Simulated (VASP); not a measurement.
Write the native input for VASP 6.6.1 that does the following.

```
Task                   : single point
Functional             : PBE
Dispersion             : D3(BJ)
Potentials or basis    : VASP PAW PBE potentials, release 64 (In_d, Sb)
Cutoff                 : 400 eV
k mesh                 : 12 × 12 × 1
Occupations            : gaussian, width 0.1 eV
Spin                   : no spin polarisation
Dipole correction      : yes
Further INCAR settings : ALGO = Normal; EDIFF = 1e-06; NBANDS = 16; NELMDL = -8
```

The structure of InSb lies in POSCAR:

```
InSb
1.0
    4.6449374332      0.0000000000      0.0000000000
   -2.3224687166      4.0226338161      0.0000000000
    0.0000000000      0.0000000000     28.0000000000
In Sb
1 1
Direct
    0.3333333333      0.6666666667      0.5138337350
    0.6666666667      0.3333333333      0.4861662650
```

The input as run:

INCAR

```
SYSTEM = InSb
ALGO     = Normal         ! electronic algorithm
DIPOL    = 0.5 0.5 0.500
EDIFF    = 1E-6           ! SCF threshold, eV
ENCUT    = 400            ! plane-wave cutoff, eV
GGA      = PE             ! functional
GGA_COMPAT= .False.      
IDIPOL   = 3            
ISIF     = 2              ! what is computed and relaxed
ISMEAR   = 0              ! smearing method
IVDW     = 12             ! dispersion correction
LASPH    = .True.         ! aspherical terms in the spheres
LCHARG   = .False.        ! write CHGCAR
LDIPOL   = .True.       
LREAL    = .False.        ! projectors in reciprocal space
LWAVE    = .False.        ! write WAVECAR
NBANDS   = 16             ! bands
NELM     = 120            ! most SCF steps
NELMDL   = -8           
PREC     = Accurate       ! precision mode
SIGMA    = 0.1            ! smearing width, eV
```

KPOINTS

```
k-points
0
Gamma
  12 12 1
  0 0 0
```

Potentials or basis: VASP PAW PBE potentials, release 64 (In_d, Sb).

Run with:

```sh
$ cat potpaw_PBE.64/In_d/POTCAR potpaw_PBE.64/Sb/POTCAR > POTCAR
$ mpirun -np 1 vasp_std > vasp.out
```

Results of the run:

```json
{
 "Largest force": "0.005 eV/Å",
 "Band gap on the k mesh": "0.75 eV, direct",
 "Dispersion energy per atom": "-0.141 eV"
}
```

Caveat: spin-orbit coupling is left out, which moves the levels of the heavy elements.

Run time: 6 min on 1 thread of Intel Xeon 8259CL (shared host), peak memory 0.46 GiB.
